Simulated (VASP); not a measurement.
Wanted: the native input for a VASP 6.6.1 run.

- Task: single point
- Functional: PBE
- Potentials or basis: VASP PAW PBE potentials, release 64 (Ir)
- Cutoff: 500 eV
- k mesh: 10 × 10 × 5
- Occupations: methfessel-paxton, width 0.1 eV
- Spin: no spin polarisation
- Dipole correction: no
- Further INCAR settings: ALGO = Normal; EDIFF = 1e-06; NBANDS = 10

The structure of Ir lies in POSCAR:

```
Ir
1.0
    2.7399100000      0.0000000000      0.0000000000
   -1.3699500000      2.3728300000      0.0000000000
    0.0000000000      0.0000000000      4.3554600000
Ir
1
Direct
    0.6666666667      0.3333333333      0.5000000000
```

The input as run:

INCAR

```
PREC = Accurate
ENCUT = 500
EDIFF = 1E-6
ISMEAR = 1
SIGMA = 0.1
LREAL = F
LASPH = T
NELM = 120
ALGO = Normal
ISIF = 2
LWAVE = F
LCHARG = T
GGA = PE
LELF = T
LVHAR = T
NBANDS = 10
GGA_COMPAT = F
```

KPOINTS

```
Automatic mesh
0
Gamma
  10 10 5
```

Potentials or basis: VASP PAW PBE potentials, release 64 (Ir).

Launch:

```bash
$ cat potpaw_PBE.64/Ir/POTCAR > POTCAR
$ mpirun -np 1 vasp_std > vasp.out
```

It gave:

| Item | Value |
| --- | --- |
| Pressure | -19.7 GPa |

Run time: 15 s on 1 thread of Intel Xeon 8259CL, with other jobs on the host, peak memory 0.14 GiB.
